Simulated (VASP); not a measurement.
# Al2Au (Fm-3m) in VASP: relaxation of cell and atoms with LDA

Aim: the relaxation of cell and atoms of Al2Au with LDA.

All numbers are computed with VASP 6.6.1; they aren't measurements. Logs are shortened: lines on timing, memory, paths and dates and some standing lists are left out, and cuts for length are marked.

### 1 The cell of the first run

The structure is cubic, space group Fm-3m (No. 225). The conventional cell has a = 5.957 Å, b = 5.957 Å, c = 5.957 Å, α = 90.00°, β = 90.00°, γ = 90.00°. Within 3.4 Å of Al (site symmetry -43m) lie 4 Au at 2.58 Å and 6 Al at 2.98 Å. Within 3.4 Å of Au (site symmetry m-3m) lie 8 Al at 2.58 Å.

### 2 Relaxation of cell and atoms, LDA

Input file INCAR:

```
ALGO = Normal
EDIFF = 1E-7
EDIFFG = -0.001
ENCUT = 500
GGA_COMPAT = False
IBRION = 2
ISIF = 3
ISMEAR = -1
LASPH = True
LCHARG = False
LREAL = False
LWAVE = False
NELM = 120
NELMIN = 4
NSW = 80
PREC = Accurate
SIGMA = 0.15
```

Input file KPOINTS:

```
k-points
0
Gamma
  10 10 10
```

Input file POSCAR:

```
Al2Au
1.0
    0.0000000000      2.9783079573      2.9783079573
    2.9783079573      0.0000000000      2.9783079573
    2.9783079573      2.9783079573      0.0000000000
Al Au
2 1
Direct
    0.2500000000      0.2500000000      0.2500000000
    0.7500000000      0.7500000000      0.7500000000
    0.0000000000      0.0000000000      0.0000000000
```

Potentials or basis: VASP PAW LDA potentials, release 64 (Al, Au).

Command:

```console
> cat potpaw_LDA.64/Al/POTCAR potpaw_LDA.64/Au/POTCAR > POTCAR
> mpirun -np 1 vasp_std > vasp.out
```

OUTCAR:

```text
EDIFF = 1E-7
   EDIFFG = -0.001
   ENCUT = 500
   IBRION = 2
   ISIF = 3
   ISMEAR = -1
   LASPH = True
   LREAL = False
   NELM = 120
   NELMIN = 4
   NSW = 80
   PREC = Accurate

 ion  position               nearest neighbor table
   1  0.250  0.250  0.250-   3 2.58   3 2.58   3 2.58   3 2.58   2 2.98   2 2.98   2 2.98   2 2.98
                             2 2.98   2 2.98
   2  0.750  0.750  0.750-   3 2.58   3 2.58   3 2.58   3 2.58   1 2.98   1 2.98   1 2.98   1 2.98
                             1 2.98   1 2.98
   3  0.000  0.000  0.000-   2 2.58   2 2.58   2 2.58   1 2.58   2 2.58   1 2.58   1 2.58   1 2.58

  LATTYP: Found a face centered cubic cell.
 ALAT       =     5.9566159146

  Lattice vectors:

 A1 = (   0.0000000000,   2.9783079573,   2.9783079573)
 A2 = (   2.9783079573,   0.0000000000,   2.9783079573)
 A3 = (   2.9783079573,   2.9783079573,   0.0000000000)

Analysis of symmetry for initial positions (statically):
=====================================================================
 Subroutine PRICEL returns:
 Original cell was already a primitive cell.

 Routine SETGRP: Setting up the symmetry group for a
 face centered cubic supercell.

 Subroutine GETGRP returns: Found 48 space group operations
 (whereof 48 operations were pure point group operations)
 out of a pool of 48 trial point group operations.

The static configuration has the point symmetry O_h .

Analysis of symmetry for dynamics (positions and initial velocities):
=====================================================================
 Subroutine PRICEL returns:
 Original cell was already a primitive cell.

 Routine SETGRP: Setting up the symmetry group for a
 face centered cubic supercell.

 Subroutine GETGRP returns: Found 48 space group operations
 (whereof 48 operations were pure point group operations)
 out of a pool of 48 trial point group operations.

The dynamic configuration has the point symmetry O_h .

 Subroutine INISYM returns: Found 48 space group operations
 (whereof 48 operations are pure point group operations),
 and found     1 'primitive' translations

----------------------------------------------------------------------------------------

                                     Primitive cell

  volume of cell :      52.8371

  direct lattice vectors                    reciprocal lattice vectors
     0.000000000  2.978307957  2.978307957    -0.167880557  0.167880557  0.167880557
     2.978307957  0.000000000  2.978307957     0.167880557 -0.167880557  0.167880557
     2.978307957  2.978307957  0.000000000     0.167880557  0.167880557 -0.167880557

  length of vectors
     4.211963506  4.211963506  4.211963506     0.290777655  0.290777655  0.290777655

  position of ions in fractional coordinates (direct lattice)
     0.250000000  0.250000000  0.250000000
     0.750000000  0.750000000  0.750000000
     0.000000000  0.000000000  0.000000000

  ion indices of the primitive-cell ions
   primitive index   ion index
                 1           1
                 2           2
                 3           3

----------------------------------------------------------------------------------------

 KPOINTS: k-points

Automatic generation of k-mesh.
 Grid dimensions read from file:
 generate k-points for:   10   10   10

 Generating k-lattice:

  Cartesian coordinates                     Fractional coordinates (reciprocal lattice)
    -0.016788056  0.016788056  0.016788056     0.100000000  0.000000000  0.000000000
     0.016788056 -0.016788056  0.016788056     0.000000000  0.100000000  0.000000000
     0.016788056  0.016788056 -0.016788056     0.000000000  0.000000000  0.100000000

  Length of vectors
     0.029077766  0.029077766  0.029077766

  Shift w.r.t. Gamma in fractional coordinates (k-lattice)
     0.000000000  0.000000000  0.000000000

 Subroutine IBZKPT returns following result:
 ===========================================

 Found     47 irreducible k-points:

 Following reciprocal coordinates:
            Coordinates               Weight
  0.000000  0.000000  0.000000      1.000000
  0.100000  0.000000  0.000000      8.000000
  0.200000  0.000000  0.000000      8.000000
  0.300000  0.000000  0.000000      8.000000
  0.400000  0.000000  0.000000      8.000000
  0.500000  0.000000  0.000000      4.000000
[... 16 lines left out ...]
  0.300000  0.300000  0.000000      6.000000
  0.400000  0.300000  0.000000     24.000000
 [... further k-points ...]
   k-points           NKPTS =     47   k-points in BZ     NKDIM =     47   number of bands    NBANDS=     12
   number of dos      NEDOS =    301   number of ions     NIONS =      3
   total plane-waves  NPLWV =  32768
   dimension x,y,z NGX =    32 NGY =   32 NGZ =   32
   dimension x,y,z NGXF=    64 NGYF=   64 NGZF=   64
   ions per type =               2   1
   NGX,Y,Z   is equivalent  to a cutoff of  12.63, 12.63, 12.63 a.u.
   NGXF,Y,Z  is equivalent  to a cutoff of  25.26, 25.26, 25.26 a.u.
 SYSTEM =  unknown system
   PREC   = accura    normal or accurate (medium, high low for compatibility)
   ISTART =      0    job   : 0-new  1-cont  2-samecut
   ICHARG =      2    charge: 1-file 2-atom 10-const
   ISPIN  =      1    spin polarized calculation?
   LNONCOLLINEAR =      F non collinear calculations
   LSORBIT =      F    spin-orbit coupling
   LASPH  =      T    aspherical Exc in radial PAW
   ENCUT  =  500.0 eV  36.75 Ry    6.06 a.u.   7.68  7.68  7.68*2*pi/ulx,y,z
   NELM   =    120;   NELMIN=  4; NELMDL= -5     # of ELM steps
   EDIFF  = 0.1E-06   stopping-criterion for ELM
   LREAL  =      F    real-space projection
   EDIFFG = -.1E-02   stopping-criterion for IOM
   NSW    =     80    number of steps for IOM
   IBRION =      2    ionic relax: 0-MD 1-quasi-New 2-CG
   NFREE  =      1    steps in history (QN), initial steepest desc. (CG)
   ISIF   =      3    stress and relaxation
   ISYM   =      2    0-nonsym 1-usesym 2-fastsym
   POTIM  = 0.5000    time-step for ionic-motion
   TEBEG  =    0.0;   TEEND  =   0.0 temperature during run
   PSTRESS=    0.0 pullay stress
   NELECT =      17.0000    total number of electrons
   NUPDOWN=      -1.0000    fix difference up-down
   EMIN   =  10.00;   EMAX   =-10.00  energy-range for DOS
   EFERMI =   0.00;   METHOD = LEGACY
   ISMEAR =    -1;   SIGMA  =   0.15  broadening in eV -4-tet -1-fermi 0-gaus
   EFERMI_NEDOS =   21; number of points for ismear=-14 and -15
   IALGO  =     38    algorithm
   IMIX   =      4    mixing-type and parameters
     AMIX     =   0.40;   BMIX     =  1.00
     AMIX_MAG =   1.60;   BMIX_MAG =  1.00
  volume/ion in A,a.u.               =      17.61       118.85
  Fermi-wavevector in a.u.,A,eV,Ry     =   1.121790  2.119876 17.121744  1.258413
  Thomas-Fermi vector in A             =   2.258446
   LORBIT       =      0    0 simple, 1 ext, 2 COOP (PROOUT), +10 PAW based schemes
   GGA     = CA    functional components
   LHFCALC =     F    Hartree Fock is set to
   AEXX    =    0.0000 exact exchange contribution
   IVDW    =     0    specifies the selected vdW correction
   LEPSILON=     F    determine dielectric tensor
   LRPA    =     F    only Hartree local field effects (RPA)
 conjugate gradient relaxation of ions
 non-spin polarized calculation
  energy-cutoff  :      500.00
  volume of cell :       52.84
 maximum number of plane-waves:      1363
   NGX = 15   NGY = 15   NGZ = 15

--------------------------------------- Ionic step        1  -------------------------------------------

 number of electron      17.0000000 magnetization

 Free energy of the ion-electron system (eV)
  ---------------------------------------------------
  ext. energy  EPLUGINS =         0.00000000
  ---------------------------------------------------
  free energy    TOTEN  =       -14.32157015 eV

  energy without entropy =      -14.25732343  energy(sigma->0) =      -14.28944679

------------------------ aborting loop because EDIFF is reached ----------------------------------------

  FORCE on cell =-STRESS in cart. coord.  units (eV):
  Direction    XX          YY          ZZ          XY          YZ          ZX
  --------------------------------------------------------------------------------------
  -------------------------------------------------------------------------------------
  Total        0.0859133      0.0859133      0.0859133      0.0000000      0.0000000      0.0000000
  in kB        2.6051481      2.6051481      2.6051481      0.0000000      0.0000000      0.0000000
  external PRESSURE =       2.6051481 kB  Pullay stress =       0.0000000 kB

 VOLUME and BASIS-vectors are now :
 -----------------------------------------------------------------------------
  energy-cutoff  :      500.00
  volume of cell :       52.84
      direct lattice vectors                 reciprocal lattice vectors
     0.000000000  2.978307957  2.978307957    -0.167880557  0.167880557  0.167880557
     2.978307957  0.000000000  2.978307957     0.167880557 -0.167880557  0.167880557
     2.978307957  2.978307957  0.000000000     0.167880557  0.167880557 -0.167880557
[... 38 lines left out ...]
 POSITION                                       TOTAL-FORCE (eV/Angst)
 -----------------------------------------------------------------------------------
      1.49121      1.49121      1.49121         0.000000      0.000000      0.000000
      4.47363      4.47363      4.47363        -0.000000     -0.000000     -0.000000
      2.98242      5.96485      2.98242        -0.000000     -0.000000      0.000000
 -----------------------------------------------------------------------------------
    total drift:                               -0.000000     -0.000000      0.000000

  FREE ENERGIE OF THE ION-ELECTRON SYSTEM (eV)
  ---------------------------------------------------
  free  energy   TOTEN  =       -14.3215845362 eV

  energy  without entropy=      -14.2572372537  energy(sigma->0) =      -14.28941089

--------------------------------------- Ionic step        3  -------------------------------------------

 number of electron      17.0000000 magnetization

 Free energy of the ion-electron system (eV)
  ---------------------------------------------------
  ext. energy  EPLUGINS =         0.00000000
  ---------------------------------------------------
  free energy    TOTEN  =       -14.32166313 eV

  energy without entropy =      -14.25736411  energy(sigma->0) =      -14.28951362

 E-fermi :   7.8360     XC(G=0): -10.8008

 val. band max:        7.7732427647   @ k =  -0.2000   0.1000   0.0000
 cond. band min:       7.8503762523   @ k =   0.5000   0.1000   0.0000
 fundamental gap:      0.0771334876
 Fermi energy:         7.8359615775

 k-point     1 :       0.0000    0.0000    0.0000
  band No.  band energies     occupation
      1      -2.8630      2.00000
      2       1.0902      2.00000
      3       1.0902      2.00000
      4       1.0902      2.00000
      5       2.0773      2.00000
      6       2.0773      2.00000
      7      10.0784      0.00000
      8      10.7813      0.00000
      9      10.7813      0.00000
     10      10.7813      0.00000
     11      11.8276      0.00000
     12      11.8276      0.00000

 k-point     2 :       0.1000    0.0000    0.0000
  band No.  band energies     occupation
      1      -2.7300      2.00000
      2       1.0472      2.00000
      3       1.1239      2.00000
      4       1.1239      2.00000
      5       2.0701      2.00000
      6       2.0701      2.00000
      7       8.9318      0.00134
      8      10.2841      0.00000
      9      10.2875      0.00000
     10      10.2875      0.00000
     11      12.3604      0.00000
     12      12.3604      0.00000
[... 316 lines left out ...]
 k-point    24 :       0.4000    0.3000    0.0000
  band No.  band energies     occupation
      1      -0.7091      2.00000
      2       0.5323      2.00000
      3       1.4923      2.00000
      4       1.6592      2.00000
      5       1.8648      2.00000
      6       2.3116      2.00000
      7       4.5147      2.00000
      8       6.1444      1.99997
      9       6.4661      1.99978
     10       9.5234      0.00003
     11      10.5606      0.00000
     12      14.6880      0.00000

 [... further k-points ...]

------------------------ aborting loop because EDIFF is reached ----------------------------------------

  FORCE on cell =-STRESS in cart. coord.  units (eV):
  Direction    XX          YY          ZZ          XY          YZ          ZX
  --------------------------------------------------------------------------------------
  -------------------------------------------------------------------------------------
  Total       -0.0005947     -0.0005947     -0.0005947     -0.0000000      0.0000000     -0.0000000
  in kB       -0.0179950     -0.0179950     -0.0179950     -0.0000000      0.0000000     -0.0000000
  external PRESSURE =      -0.0179950 kB  Pullay stress =       0.0000000 kB

 VOLUME and BASIS-vectors are now :
 -----------------------------------------------------------------------------
  energy-cutoff  :      500.00
  volume of cell :       52.95
      direct lattice vectors                 reciprocal lattice vectors
    -0.000000000  2.980446727  2.980446727    -0.167760086  0.167760086  0.167760086
     2.980446727  0.000000000  2.980446727     0.167760086 -0.167760086  0.167760086
     2.980446727  2.980446727  0.000000000     0.167760086  0.167760086 -0.167760086

 POSITION                                       TOTAL-FORCE (eV/Angst)
 -----------------------------------------------------------------------------------
      1.49022      1.49022      1.49022        -0.000000     -0.000000     -0.000000
      4.47067      4.47067      4.47067         0.000000      0.000000      0.000000
      0.00000      0.00000      0.00000         0.000000     -0.000000      0.000000
 -----------------------------------------------------------------------------------
    total drift:                                0.000000     -0.000000      0.000000

  FREE ENERGIE OF THE ION-ELECTRON SYSTEM (eV)
  ---------------------------------------------------
  free  energy   TOTEN  =       -14.3216631262 eV

  energy  without entropy=      -14.2573641141  energy(sigma->0) =      -14.28951362

 reached required accuracy - stopping structural energy minimisation
```

Wall time 22 s (1 thread of Intel Xeon 8481C, shared host); peak memory 0.18 GiB.

What came out:

| Quantity | Value |
| --- | --- |
| Free energy | -14.3217 eV |
| Relaxed volume | 17.65 Å³/atom |
| Relaxed cell | a = 4.215 Å, b = 4.215 Å, c = 4.215 Å, α = 60.00°, β = 60.00°, γ = 60.00° |
| Space group after relaxing (to 0.1 Å) | Fm-3m (No. 225) |
| Energy gained by relaxing | 0.0 meV/atom |
| Ionic steps | 3 |
| Pressure after relaxing | 0.0 GPa |
| Band gap on the k mesh | zero (an odd number of electrons rules out a gap without spin polarisation) |

Final structure:
```
Al Au
1.0
     0.00000    2.98045    2.98045
     2.98045    0.00000    2.98045
     2.98045    2.98045    0.00000
Al Au
2 1
Cartesian
  1.4902 1.4902 1.4902
  4.4707 4.4707 4.4707
  0.0000 0.0000 0.0000
```

Caveat: spin-orbit coupling is left out, which moves the levels of the heavy elements.

The gap in the log of VASP goes by the Fermi energy; the results here count the filled bands.